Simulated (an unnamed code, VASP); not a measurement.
# Os, level by level in two programs

```xyz
2
Lattice="2.7341 0.0000 0.0000 -1.3671 2.3678 0.0000 0.0000 0.0000 4.3197" Properties=species:S:1:pos:R:3 pbc="T T T"
Os    1.3671    0.7893    3.2398
Os    0.0000    1.5785    1.0799
```

Single points on this cell with VASP 6.6.1 and the unnamed code. Each row is one pair of runs. Alike in all rows: smearing: fermi-dirac, width 0.05 eV.

| level | spin | k mesh | VASP's potentials, cutoff | unnamed code's potentials, cutoff | gap on the k mesh at the Fermi level (eV), VASP | gap on the k mesh at the Fermi level (eV), the unnamed code |
| --- | --- | --- | --- | --- | --- | --- |
| r2SCAN0 | off | 6 × 6 × 3 | VASP PAW PBE potentials, release 64 (Os_sv_GW), 460 eV | unnamed-code PAW, 500 eV | none | none |
| r2SCAN+rVV10 | off | 11 × 11 × 6 | VASP PAW PBE potentials, release 64 (Os_sv_GW), 620 eV | unnamed-code PAW, 500 eV | none | none |
| LDA | non-collinear, zero start, SOC | 11 × 11 × 6 | VASP PAW LDA potentials, release 64 (Os_sv_GW), 560 eV | unnamed-code PAW, 420 eV | - | - |
| B3LYP | off | 6 × 6 × 3 | VASP PAW PBE potentials, release 64 (Os_sv_GW), 420 eV | unnamed-code PAW, 420 eV | none | none |
| HF | off | 6 × 6 × 3 | VASP PAW PBE potentials, release 64 (Os), 520 eV | unnamed-code PAW, 420 eV | none | none |
| PBE | off | 5 × 5 × 3 | VASP PAW PBE potentials, release 64 (Os), 520 eV | unnamed-code PAW, 420 eV | none | none |
| PBE exchange alone | off | 11 × 11 × 6 | VASP PAW PBE potentials, release 64 (Os), 520 eV | unnamed-code PAW, 420 eV | none | none |

VASP's potentials hold 16 valence electrons a cell and the unnamed code's 32 in some rows, so a difference there can come from the potentials and not from the codes.

A gap of «none» marks a metal or a gap that the smearing closes.

The k mesh is coarse in some rows, so the values compare programs but aren't converged.

Wall times: PBE single point in the unnamed code, 0.54 s on 2 threads; HF single point in the unnamed code, 19 s on 2 threads. Between them, the runs used 1 to 2 threads of various AMD EPYC, Arm Neoverse and Intel Xeon processors. Each time covers all that its run computed. The hosts were shared with other jobs. The unnamed code was a development build.
